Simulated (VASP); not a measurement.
# CmAs (Fm-3m) in VASP: single point with PBE+U

Aim: the single point of CmAs with PBE+U.

Program: VASP 6.6.1. These are calculated values, not measurements. Logs are shortened: lines on timing, memory, paths and dates and some standing lists are left out, and cuts for length are marked.

## Step 1: The cell of the first run

It takes space group Fm-3m (No. 225, cubic). Conventional cell: a = 5.901 Å, b = 5.901 Å, c = 5.901 Å, α = 90.00°, β = 90.00°, γ = 90.00°. Cm (site symmetry m-3m) has 6 As at 2.95 Å within 3.9 Å. Within 3.9 Å of As (site symmetry m-3m) lie 6 Cm at 2.95 Å.

## Step 2: Single point, PBE+U, collinear spin

File INCAR:

```
PREC     = Accurate       # precision mode
ENCUT    = 500            # plane-wave cutoff, eV
EDIFF    = 1E-6           # SCF threshold, eV
ISMEAR   = -1             # smearing method
SIGMA    = 0.02           # smearing width, eV
LREAL    = False          # projectors in reciprocal space
LASPH    = True           # aspherical terms in the spheres
NELM     = 200            # most SCF steps
ALGO     = Normal         # electronic algorithm
ISIF     = 2              # what is computed and relaxed
LWAVE    = False          # write WAVECAR
LCHARG   = False          # write CHGCAR
ISPIN    = 2              # spin polarisation
MAGMOM   = 7.49 7.49 -0.14 -0.14 # initial moments
LORBIT   = 11             # projections on sites
LMAXMIX  = 6              # l up to which the mixer works
LDAU     = True           # DFT+U
LDAUTYPE = 2            
LDAUL    = 3 -1           # shell
LDAUU    = 3.1 0          # U, eV
LDAUJ    = 0 0          
LDAUPRINT= 1            
GGA      = PE             # functional
ISYM     = 0            
NBANDS   = 35             # bands
GGA_COMPAT= False
```

File KPOINTS:

```
Automatic mesh
0
Gamma
  6 3 6
```

File POSCAR:

```
CmAs
1.0
    0.0000000000      2.9505000000      2.9505000000
    5.9010000000      0.0000000000      5.9010000000
    2.9505000000      2.9505000000      0.0000000000
Cm As
2 2
Direct
    0.5000000000      0.2500000000      0.5000000000
    0.5000000000      0.7500000000      0.5000000000
    0.0000000000      0.0000000000      0.0000000000
    0.0000000000      0.5000000000      0.0000000000
```

Potentials or basis: VASP PAW PBE potentials, release 64 (Cm, As).

Started as:

```sh
$ cat potpaw_PBE.64/Cm/POTCAR potpaw_PBE.64/As/POTCAR > POTCAR
$ mpirun -np 1 vasp_std > vasp.out
```

OUTCAR:

```text
PREC = Accurate
   ENCUT = 500
   EDIFF = 1E-6
   ISMEAR = -1
   LREAL = False
   LASPH = True
   NELM = 200
   ISIF = 2
   ISPIN = 2
   LORBIT = 11
   GGA = PE
   ISYM = 0

 ion  position               nearest neighbor table
   1  0.500  0.250  0.500-   3 2.95   3 2.95   4 2.95   3 2.95   4 2.95   4 2.95
   2  0.500  0.750  0.500-   4 2.95   3 2.95   4 2.95   3 2.95   4 2.95   3 2.95
   3  0.000  0.000  0.000-   2 2.95   1 2.95   2 2.95   1 2.95   2 2.95   1 2.95
   4  0.000  0.500  0.000-   1 2.95   1 2.95   2 2.95   1 2.95   2 2.95   2 2.95

IMPORTANT INFORMATION: All symmetrisations will be switched off!
NOSYMM: (Re-)initialisation of all symmetry stuff for point group C_1.

----------------------------------------------------------------------------------------

                                     Primitive cell

  volume of cell :     102.7417

  direct lattice vectors                    reciprocal lattice vectors
     0.000000000  2.950500000  2.950500000    -0.169462803  0.169462803  0.169462803
     5.901000000  0.000000000  5.901000000     0.084731401 -0.084731401  0.084731401
     2.950500000  2.950500000  0.000000000     0.169462803  0.169462803 -0.169462803

  length of vectors
     4.172637116  8.345274232  4.172637116     0.293518185  0.146759092  0.293518185

  position of ions in fractional coordinates (direct lattice)
     0.500000000  0.250000000  0.500000000
     0.500000000  0.750000000  0.500000000
     0.000000000  0.000000000  0.000000000
     0.000000000  0.500000000  0.000000000

  ion indices of the primitive-cell ions
   primitive index   ion index
                 1           1
                 2           2
                 3           3
                 4           4

----------------------------------------------------------------------------------------

 KPOINTS: Automatic mesh
[... 203 lines left out ...]
  o =  0.9853  v = -0.5250  0.0000 -0.4066 -0.2585 -0.4296  0.0001  0.5547  0.0000  0.0000  0.0000  0.0000  0.0000  0.0000  0.0000      0.0000  0.0000  0.0000  0.0000  0.0000  0.0000  0.0000  0.0000  0.0000  0.0000  0.0000  0.0000  0.0000  0.0000
  o =  0.9853  v =  0.4312 -0.0000  0.3341  0.4743 -0.4232  0.0000  0.5463  0.0000  0.0000  0.0000  0.0000  0.0000  0.0000  0.0000      0.0000  0.0000  0.0000  0.0000  0.0000  0.0000  0.0000  0.0000  0.0000  0.0000  0.0000  0.0000  0.0000  0.0000
  o =  0.9869  v = -0.1788 -0.0000  0.2308 -0.0000  0.4388 -0.7789  0.3400  0.0000  0.0000  0.0000  0.0000  0.0000  0.0000  0.0000      0.0000  0.0000  0.0000  0.0000  0.0000  0.0000  0.0000  0.0000  0.0000  0.0000  0.0000  0.0000  0.0000  0.0000
  o =  0.9869  v =  0.5465  0.0000 -0.7054 -0.0001  0.3567 -0.0129  0.2764  0.0000  0.0000  0.0000  0.0000  0.0000  0.0000  0.0000      0.0000  0.0000  0.0000  0.0000  0.0000  0.0000  0.0000  0.0000  0.0000  0.0000  0.0000  0.0000  0.0000  0.0000
  o =  0.9869  v =  0.2108 -0.0000 -0.2722  0.0000 -0.5525 -0.6270 -0.4278  0.0000  0.0000  0.0000  0.0000  0.0000  0.0000  0.0000      0.0000  0.0000  0.0000  0.0000  0.0000  0.0000  0.0000  0.0000  0.0000  0.0000  0.0000  0.0000  0.0000  0.0000
  o =  0.9879  v =  0.0000  1.0000  0.0001  0.0000 -0.0000 -0.0000 -0.0000  0.0000  0.0000  0.0000  0.0000  0.0000  0.0000  0.0000      0.0000  0.0000  0.0000  0.0000  0.0000  0.0000  0.0000  0.0000  0.0000  0.0000  0.0000  0.0000  0.0000  0.0000

 number of electron      46.0000002 magnetization      13.9441120

 Free energy of the ion-electron system (eV)
  ---------------------------------------------------
  ext. energy  EPLUGINS =         0.00000000
  ---------------------------------------------------
  free energy    TOTEN  =       -49.36045986 eV

  energy without entropy =      -49.35849377  energy(sigma->0) =      -49.35947682

 E-fermi :   7.3695     XC(G=0): -10.5324

 val. band max:        7.3385108042   @ k =   0.5000   0.0000   0.5000
 cond. band min:       7.3827960151   @ k =   0.1667   0.3333   0.0000
 fundamental gap:      0.0442852108
 Fermi energy:         7.3694854833

 spin component 1

 k-point     1 :       0.0000    0.0000    0.0000
  band No.  band energies     occupation
      1     -44.4607      1.00000
      2     -44.4551      1.00000
      3     -14.4831      1.00000
      4     -14.1810      1.00000
      5     -14.1810      1.00000
      6     -14.1555      1.00000
[... 1817 lines left out ...]
     34      11.8927      0.00000
     35      12.0092      0.00000

 [... further k-points ...]
[... 5 lines left out ...]
  --------------------------------------------------------------------------------------
  -------------------------------------------------------------------------------------
  Total        1.4528447      1.4528241      1.4528109      0.0000266      0.0000414     -0.0000592
  in kB       22.6559846     22.6556634     22.6554566      0.0004144      0.0006461     -0.0009232
  external PRESSURE =      22.6557015 kB  Pullay stress =       0.0000000 kB

 VOLUME and BASIS-vectors are now :
 -----------------------------------------------------------------------------
  energy-cutoff  :      500.00
  volume of cell :      102.74
      direct lattice vectors                 reciprocal lattice vectors
     0.000000000  2.950500000  2.950500000    -0.169462803  0.169462803  0.169462803
     5.901000000  0.000000000  5.901000000     0.084731401 -0.084731401  0.084731401
     2.950500000  2.950500000  0.000000000     0.169462803  0.169462803 -0.169462803

 POSITION                                       TOTAL-FORCE (eV/Angst)
 -----------------------------------------------------------------------------------
      2.95050      2.95050      2.95050         0.000000     -0.000002      0.000004
      5.90100      2.95050      5.90100         0.000001      0.000002     -0.000005
      0.00000      0.00000      0.00000        -0.000002      0.000001     -0.000000
      2.95050      0.00000      2.95050         0.000001     -0.000001      0.000001
 -----------------------------------------------------------------------------------
    total drift:                                0.000003     -0.000003     -0.000004

  FREE ENERGIE OF THE ION-ELECTRON SYSTEM (eV)
  ---------------------------------------------------
  free  energy   TOTEN  =       -49.3604598635 eV

  energy  without entropy=      -49.3584937678  energy(sigma->0) =      -49.35947682

 total charge

# of ion       s       p       d       f       tot
--------------------------------------------------
    1        2.155   6.262   0.745   6.976  16.138
    2        2.155   6.262   0.745   6.976  16.138
    3        1.208   1.651   0.017   0.000   2.876
    4        1.208   1.651   0.017   0.000   2.876
--------------------------------------------------
tot          6.726  15.825   1.526  13.952  38.028

 magnetization (x)

# of ion       s       p       d       f       tot
--------------------------------------------------
    1        0.020  -0.106   0.145   6.803   6.862
    2        0.020  -0.106   0.145   6.803   6.862
    3       -0.012  -0.109   0.006   0.000  -0.115
    4       -0.012  -0.109   0.006   0.000  -0.115
--------------------------------------------------
tot          0.016  -0.431   0.304  13.607  13.495
```

stdout:

```text
POSCAR found type information on POSCAR CmAs
 POSCAR found :  2 types and       4 ions
 scaLAPACK will be used
 LDA part: xc-table for (Slater+PW92), standard interpolation
 -----------------------------------------------------------------------------
|                                                                             |
|           W    W    AA    RRRRR   N    N  II  N    N   GGGG   !!!           |
|           W    W   A  A   R    R  NN   N  II  NN   N  G    G  !!!           |
|           W    W  A    A  R    R  N N  N  II  N N  N  G       !!!           |
|           W WW W  AAAAAA  RRRRR   N  N N  II  N  N N  G  GGG   !            |
|           WW  WW  A    A  R   R   N   NN  II  N   NN  G    G                |
|           W    W  A    A  R    R  N    N  II  N    N   GGGG   !!!           |
|                                                                             |
|     Your reciprocal lattice and k-lattice belong to different lattice       |
|     classes:                                                                |
|                                                                             |
|        The reciprocal lattice is rhombohedral (trigonal),                   |
|        whereas your k-lattice is body-centered cubic.                       |
|                                                                             |
|     Results are often still useful ...                                      |
|                                                                             |
 -----------------------------------------------------------------------------

 POSCAR, INCAR and KPOINTS ok, starting setup
 FFT: planning ... GRIDC
 FFT: planning ... GRID_SOFT
 FFT: planning ... GRID
 WAVECAR not read
 entering main loop
```

It took 26 min on 1 thread of Intel Xeon 8259CL, shared host; peak memory 0.49 GiB.

Results:

```
Free energy                                           : -49.3605 eV
Pressure                                              : 2.3 GPa
Net moment                                            : 13.94 μB per cell
Site moments                                          : Cm +6.86; As -0.12 μB
Valence electrons inside the program's atomic spheres : Cm 16.14; As 2.88
```

Levels at points of the mesh, in eV from the Fermi level:
Spin up:
```csv
k point,band 27,band 28,band 29,band 30,band 31,band 32,band 33,band 34
"(0.00, 0.00, 0.00)",-2.24,1.08,1.08,1.08,1.12,1.12,1.12,2.13
"(0.50, 0.00, 0.00)",-2.24,-2.15,-0.85,-0.03,-0.03,2.99,3.41,3.92
"(0.50, 0.00, 0.50)",-2.24,-2.15,-0.85,-0.03,-0.03,2.99,3.41,3.92
"(0.00, 0.00, 0.50)",-2.24,-2.15,-0.85,-0.03,-0.03,2.99,3.41,3.92
```
Spin down:
```csv
k point,band 13,band 14,band 15,band 16,band 17,band 18,band 19,band 20
"(0.00, 0.00, 0.00)",-1.97,-0.21,-0.21,-0.21,2.06,2.06,2.06,2.14
"(0.50, 0.00, 0.00)",-1.97,-1.83,-0.63,-0.63,-0.10,2.14,2.55,2.55
"(0.50, 0.00, 0.50)",-1.97,-1.83,-0.63,-0.63,-0.10,2.14,2.55,2.55
"(0.00, 0.00, 0.50)",-1.97,-1.83,-0.63,-0.63,-0.10,2.14,2.55,2.55
```

Eigenvalues of the final occupation matrices:
| site | spin | trace | eigenvalues |
| --- | --- | --- | --- |
| site 1 f | 1 | 6.90 | 0.99 0.99 0.99 0.99 0.99 0.99 0.99 |
| site 1 f | 2 | 0.09 | 0.00 0.01 0.01 0.01 0.02 0.02 0.02 |
| site 2 f | 1 | 6.90 | 0.99 0.99 0.99 0.99 0.99 0.99 0.99 |
| site 2 f | 2 | 0.09 | 0.00 0.01 0.01 0.01 0.02 0.02 0.02 |

Caveat: the magnetic or orbital state may not be the lowest; spin-orbit coupling is left out, which moves the levels of the heavy elements; the U is typed as a test and isn't derived for this compound.
